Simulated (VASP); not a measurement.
# Ti2S (P-3m1) in VASP: single point with PBE

Aim: the single point of Ti2S with PBE.

Program: VASP 6.6.1. These are calculated values, not measurements. Logs are shortened: lines on timing, memory, paths and dates and some standing lists are left out, and cuts for length are marked.

### Step 1. The cell of the first run

It takes space group P-3m1 (No. 164, trigonal). The conventional cell has a = 3.304 Å, b = 3.304 Å, c = 5.164 Å, α = 90.00°, β = 90.00°, γ = 120.00°. Within 3.4 Å of S (site symmetry -3m) lie 6 Ti at 2.41 Å and 6 S at 3.30 Å. Within 3.6 Å of Ti (site symmetry 3m) lie 3 S at 2.41 Å and 12 Ti at 2.92 to 3.52 Å.

### Step 2. Single point, PBE

The input, INCAR:

```
  PREC = Accurate
  ENCUT = 500
  EDIFF = 1E-6
  ISMEAR = -1
  SIGMA = 0.1
  LREAL = False
  LASPH = True
  NELM = 120
  ALGO = Normal
  ISIF = 2
  LWAVE = False
  LCHARG = True
  GGA = PE
  LELF = True
  LVHAR = True
  NBANDS = 22
  GGA_COMPAT = False
```

The input, KPOINTS:

```
Automatic mesh
0
Gamma
  8 8 5
```

The input, POSCAR:

```
Ti2S
1.0
    3.3042255165      0.0000000000      0.0000000000
   -1.6521127582      2.8615432371      0.0000000000
    0.0000000000      0.0000000000      5.1641305496
S Ti
1 2
Direct
    0.0000000000      0.0000000000      0.0000000000
    0.3333333333      0.6666666667      0.2863304772
    0.6666666667      0.3333333333      0.7136695228
```

Potentials or basis: VASP PAW PBE potentials, release 64 (S, Ti_sv).

The run is started by

```console
cat potpaw_PBE.64/S/POTCAR potpaw_PBE.64/Ti_sv/POTCAR > POTCAR
mpirun -np 1 vasp_std > vasp.out
```

OUTCAR:

```text
PREC = Accurate
   ENCUT = 500
   EDIFF = 1E-6
   ISMEAR = -1
   LREAL = False
   LASPH = True
   NELM = 120
   ISIF = 2
   GGA = PE

 ion  position               nearest neighbor table
   1  0.000  0.000  0.000-   2 2.41   3 2.41   2 2.41   3 2.41   3 2.41   2 2.41
   2  0.333  0.667  0.286-   1 2.41   1 2.41   1 2.41   3 2.92   3 2.92   3 2.92
   3  0.667  0.333  0.714-   1 2.41   1 2.41   1 2.41   2 2.92   2 2.92   2 2.92

  LATTYP: Found a hexagonal cell.
 ALAT       =     3.3042255165
 C/A-ratio  =     1.5628868320

  Lattice vectors:

 A1 = (   3.3042255165,   0.0000000000,   0.0000000000)
 A2 = (  -1.6521127582,   2.8615432371,   0.0000000000)
 A3 = (   0.0000000000,   0.0000000000,   5.1641305496)

Analysis of symmetry for initial positions (statically):
=====================================================================
 Subroutine PRICEL returns:
 Original cell was already a primitive cell.

 Routine SETGRP: Setting up the symmetry group for a
 hexagonal supercell.

 Subroutine GETGRP returns: Found 12 space group operations
 (whereof 12 operations were pure point group operations)
 out of a pool of 24 trial point group operations.

The static configuration has the point symmetry D_3d.

Analysis of symmetry for dynamics (positions and initial velocities):
=====================================================================
 Subroutine PRICEL returns:
 Original cell was already a primitive cell.

 Routine SETGRP: Setting up the symmetry group for a
 hexagonal supercell.

 Subroutine GETGRP returns: Found 12 space group operations
 (whereof 12 operations were pure point group operations)
 out of a pool of 24 trial point group operations.

The dynamic configuration has the point symmetry D_3d.

 Subroutine INISYM returns: Found 12 space group operations
 (whereof 12 operations are pure point group operations),
 and found     1 'primitive' translations

----------------------------------------------------------------------------------------

                                     Primitive cell

  volume of cell :      48.8278

  direct lattice vectors                    reciprocal lattice vectors
     3.304225516  0.000000000  0.000000000     0.302642781  0.174730891  0.000000000
    -1.652112758  2.861543237  0.000000000     0.000000000  0.349461782  0.000000000
     0.000000000  0.000000000  5.164130550     0.000000000  0.000000000  0.193643439

  length of vectors
     3.304225516  3.304225516  5.164130550     0.349461782  0.349461782  0.193643439

[... 81 lines left out ...]
   NELM   =    120;   NELMIN=  2; NELMDL= -5     # of ELM steps
   EDIFF  = 0.1E-05   stopping-criterion for ELM
   LREAL  =      F    real-space projection
   EDIFFG = 0.1E-04   stopping-criterion for IOM
   NSW    =      0    number of steps for IOM
   IBRION =     -1    ionic relax: 0-MD 1-quasi-New 2-CG
   NFREE  =      0    steps in history (QN), initial steepest desc. (CG)
   ISIF   =      2    stress and relaxation
   ISYM   =      2    0-nonsym 1-usesym 2-fastsym
   POTIM  = 0.5000    time-step for ionic-motion
   TEBEG  =    0.0;   TEEND  =   0.0 temperature during run
   PSTRESS=    0.0 pullay stress
   NELECT =      30.0000    total number of electrons
   NUPDOWN=      -1.0000    fix difference up-down
   EMIN   =  10.00;   EMAX   =-10.00  energy-range for DOS
   EFERMI =   0.00;   METHOD = LEGACY
   ISMEAR =    -1;   SIGMA  =   0.10  broadening in eV -4-tet -1-fermi 0-gaus
   EFERMI_NEDOS =   21; number of points for ismear=-14 and -15
   IALGO  =     38    algorithm
   IMIX   =      4    mixing-type and parameters
     AMIX     =   0.40;   BMIX     =  1.00
     AMIX_MAG =   1.60;   BMIX_MAG =  1.00
  volume/ion in A,a.u.               =      16.28       109.84
  Fermi-wavevector in a.u.,A,eV,Ry     =   1.391745  2.630016 26.353842  1.936953
  Thomas-Fermi vector in A             =   2.515554
   LORBIT       =      0    0 simple, 1 ext, 2 COOP (PROOUT), +10 PAW based schemes
   GGA     = PE    functional components
   LHFCALC =     F    Hartree Fock is set to
   AEXX    =    0.0000 exact exchange contribution
   IVDW    =     0    specifies the selected vdW correction
   LEPSILON=     F    determine dielectric tensor
   LRPA    =     F    only Hartree local field effects (RPA)
 non-spin polarized calculation
  energy-cutoff  :      500.00
  volume of cell :       48.83
 maximum number of plane-waves:      1256
   NGX = 13   NGY = 13   NGZ = 19

 number of electron      30.0000002 magnetization

 Free energy of the ion-electron system (eV)
  ---------------------------------------------------
  ext. energy  EPLUGINS =         0.00000000
  ---------------------------------------------------
  free energy    TOTEN  =       -22.60964634 eV

  energy without entropy =      -22.54929816  energy(sigma->0) =      -22.57947225

 E-fermi :   8.9159     XC(G=0): -11.4437

 val. band max:        8.9081475595   @ k =   0.0000   0.1250   0.2000
 cond. band min:       8.9260886196   @ k =   0.0000   0.0000   0.2000
 fundamental gap:      0.0179410601
 Fermi energy:         8.9159223259

 k-point     1 :       0.0000    0.0000    0.0000
  band No.  band energies     occupation
      1     -48.2177      2.00000
      2     -48.1555      2.00000
      3     -24.6459      2.00000
      4     -24.4104      2.00000
      5     -24.4104      2.00000
      6     -24.3425      2.00000
[... 589 lines left out ...]
     21      11.4161      0.00000
     22      11.9626      0.00000

 [... further k-points ...]

------------------------ aborting loop because EDIFF is reached ----------------------------------------

  FORCE on cell =-STRESS in cart. coord.  units (eV):
  Direction    XX          YY          ZZ          XY          YZ          ZX
  --------------------------------------------------------------------------------------
  -------------------------------------------------------------------------------------
  Total        0.0151590      0.0151590     -0.0023875      0.0000000     -0.0000000      0.0000000
  in kB        0.4974092      0.4974092     -0.0783393      0.0000000     -0.0000000      0.0000000
  external PRESSURE =       0.3054931 kB  Pullay stress =       0.0000000 kB

 VOLUME and BASIS-vectors are now :
 -----------------------------------------------------------------------------
  energy-cutoff  :      500.00
  volume of cell :       48.83
      direct lattice vectors                 reciprocal lattice vectors
     3.304225516  0.000000000  0.000000000     0.302642781  0.174730891  0.000000000
    -1.652112758  2.861543237  0.000000000     0.000000000  0.349461782  0.000000000
     0.000000000  0.000000000  5.164130550     0.000000000  0.000000000  0.193643439

 POSITION                                       TOTAL-FORCE (eV/Angst)
 -----------------------------------------------------------------------------------
      0.00000      0.00000      0.00000         0.000000      0.000000      0.000000
     -0.00000      1.90770      1.47865         0.000000      0.000000      0.033115
      1.65211      0.95385      3.68548        -0.000000     -0.000000     -0.033115
 -----------------------------------------------------------------------------------
    total drift:                                0.000000     -0.000000      0.000000

  FREE ENERGIE OF THE ION-ELECTRON SYSTEM (eV)
  ---------------------------------------------------
  free  energy   TOTEN  =       -22.6096463415 eV

  energy  without entropy=      -22.5492981561  energy(sigma->0) =      -22.57947225
```

OSZICAR:

```text
N       E                     dE             d eps       ncg     rms          rms(c)
DAV:   1     0.333347023192E+03    0.33335E+03   -0.15043E+04  1768   0.156E+03
DAV:   2     0.144399867910E+02   -0.31891E+03   -0.30783E+03  1826   0.461E+02
DAV:   3    -0.227720399899E+02   -0.37212E+02   -0.36377E+02  3040   0.134E+02
DAV:   4    -0.255141796217E+02   -0.27421E+01   -0.27312E+01  2390   0.336E+01
DAV:   5    -0.256738913530E+02   -0.15971E+00   -0.15969E+00  2632   0.667E+00    0.153E+01
DAV:   6    -0.226211982195E+02    0.30527E+01   -0.15184E+01  2268   0.355E+01    0.509E+00
DAV:   7    -0.226065126522E+02    0.14686E-01   -0.88606E-01  2564   0.680E+00    0.357E+00
DAV:   8    -0.226088182361E+02   -0.23056E-02   -0.13485E-01  2546   0.273E+00    0.458E-01
DAV:   9    -0.226087126136E+02    0.10562E-03   -0.13782E-02  2852   0.773E-01    0.377E-01
DAV:  10    -0.226096976471E+02   -0.98503E-03   -0.37276E-03  2126   0.631E-01    0.146E-01
DAV:  11    -0.226096562033E+02    0.41444E-04   -0.33093E-04  2816   0.205E-01    0.627E-02
DAV:  12    -0.226096465969E+02    0.96064E-05   -0.57434E-05  2140   0.623E-02    0.112E-02
DAV:  13    -0.226096463415E+02    0.25533E-06   -0.33288E-06  1896   0.274E-02
   1 F= -.22609646E+02 E0= -.22579472E+02  d E =-.603482E-01
```

Run time: 26 s. Hardware: 1 thread of Intel Xeon 8481C, shared host; peak memory 0.18 GiB.

What came out:

- Free energy: -22.6096 eV
- Pressure: 0.0 GPa
- Largest force: 0.033 eV/Å
- Band gap on the k mesh: zero (bands 15 and 16 overlap by 0.12 eV)

Forces in eV/Å, atoms in the order of the input:
```
S    0.000  0.000  0.000
Ti   0.000  0.000  0.033
Ti   0.000  0.000 -0.033
```

Levels at points of the mesh, in eV from the Fermi level:
| k point | band 12 | band 13 | band 14 | band 15 | band 16 | band 17 | band 18 | band 19 |
| --- | --- | --- | --- | --- | --- | --- | --- | --- |
| (0.00, 0.00, 0.00) | -3.60 | -2.91 | -0.15 | -0.15 | 0.28 | 0.67 | 0.67 | 0.77 |
| (0.50, 0.00, 0.00) | -4.47 | -2.33 | -1.11 | -0.04 | 1.36 | 1.66 | 1.78 | 2.25 |
